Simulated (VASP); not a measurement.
The system is SiPb (zincblende type).

```xyz
2
Lattice="0.0000 3.1442 3.1442 3.1442 0.0000 3.1442 3.1442 3.1442 0.0000" Properties=species:S:1:pos:R:3 pbc="T T T"
Pb    0.0000    0.0000    0.0000
Si    1.5721    1.5721    1.5721
```

Base run:

- Program: VASP 6.6.1
- Functional: PBE
- Potentials or basis: VASP PAW PBE potentials, release 64 (Pb_d, Si)
- Cutoff: 500 eV
- k mesh: 9 × 9 × 9
- Occupations: fermi-dirac, width 0.28 eV
- Spin: no spin polarisation

Its results: band gap on the k mesh zero (bands 9 and 10 overlap by 0.42 eV); pressure 0.2 GPa.

Task: The run is repeated on the same cell with these changes: occupations from fermi-dirac, width 0.28 eV to tetrahedron. What comes out?

Result: Band gap on the k mesh zero (bands 9 and 10 overlap by 0.42 eV); pressure -0.2 GPa.

Caveats: spin-orbit coupling is left out, which moves the levels of the heavy elements; so wide a smearing shifts energies and pressures (at least some runs); tetrahedron occupations give inexact forces and stress in metals (at least some runs).

Cost: of two timed runs behind this (PBE single point; inputs of 2 atoms), the shorter took 18 s of wall time and the longer 21 s, on one MPI rank of Intel Xeon (Emerald Rapids). Launch command: `mpirun -np 1 vasp_std > vasp.out`. The hosts were shared, so the times are rough.
